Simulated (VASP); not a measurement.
Te2Pt, 3 atoms in the cell. The cell holds a slab with vacuum, 3 atoms: a = 4.133 Å, b = 4.133 Å, c = 31.438 Å, α = 90.00°, β = 90.00°, γ = 120.00°. 

```yaml
Program: VASP 6.6.1
Task: single point
Functional: PBE
Dispersion: D3(BJ)
Potentials_or_basis: VASP PAW PBE potentials, release 64 (Te, Pt)
Cutoff: 400 eV
k_mesh: 9 × 9 × 1
Occupations: gaussian, width 0.02 eV
Spin: no spin polarisation
Dipole_correction: yes
Further_INCAR_settings: ALGO = Normal; EDIFF = 1e-06; NBANDS = 18; NELMDL = -8
```

Potentials or basis: VASP PAW PBE potentials, release 64 (Te, Pt).

Command:

```console
$ cat potpaw_PBE.64/Te/POTCAR potpaw_PBE.64/Pt/POTCAR > POTCAR
$ mpirun -np 1 vasp_std > vasp.out
```

Hardware: 1 thread of Intel(R) Xeon(R) Processor (Emerald Rapids) (shared host).

**Question.** How long does it take, and how much memory?

**Answer.** Wall time 2.6 min on 1 thread of Intel(R) Xeon(R) Processor (Emerald Rapids) (shared host), peak memory 0.45 GiB. Counts: scf iterations 24, k points 12.
